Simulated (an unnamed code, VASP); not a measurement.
**One calculation of SiO2, two programs**

```xyz
3
Lattice="2.7980 0.0000 0.0000 -1.3990 2.4232 0.0000 0.0000 0.0000 32.0000" Properties=species:S:1:pos:R:3 pbc="T T T"
Si    0.0000    0.0000   16.0000
O     0.0000    1.6154   17.0954
O     0.0000    1.6154   14.9046
```

Change from the starting cell: biaxial strain +0.070, atoms relaxed.

Alike in both runs: functional PBE; dispersion D3(BJ); k mesh 12 × 12 × 1; occupations gaussian, width 0.02 eV; no spin polarisation.

The unnamed code relaxed the structure, and its values are those at the end. VASP's run is a single point on that final structure, the one shown.

```csv
,VASP,unnamed code
version,VASP 6.6.1,unnamed code
potentials or method,"VASP PAW PBE potentials, release 64 (Si, O), cutoff 520 eV","scalar-relativistic, plane waves, PAW"
valence electrons in the cell,16,16
```

VASP gave:

| Quantity | Value |
| --- | --- |
| gap on the k mesh at the Fermi level (eV) | 1.68 |
| least direct gap on the mesh (eV) | 2.51 |
| rms of the force components (eV/Å) | 0.018 |

Problem. Estimate the unnamed code's values.

Solution. gap on the k mesh at the Fermi level (eV): 1.72; least direct gap on the mesh (eV): 2.55; rms of the force components (eV/Å): 0.000.

The unnamed code's warnings: stress scf threshold loose, xc potential rough in thin density.

Run times:

|  | unnamed code | VASP |
| --- | --- | --- |
| wall time | 16 s | not given |
| run on | 1 thread | 1 core |
| processor | AMD EPYC 7R43 (Zen 3) | Intel Xeon 8259CL |
| launch command | `dft run input.yaml --threads 1 --pin off --max-ram 2560MiB --backend cpu --events-out ev --progress --plain --runs-dir out` | `mpirun -np 1 vasp_std > vasp.out` |

Each time is that of a single run on a host shared with other jobs, which can slow it. The unnamed code's time covers its whole relaxation, of 3 steps. The unnamed code was a development build.
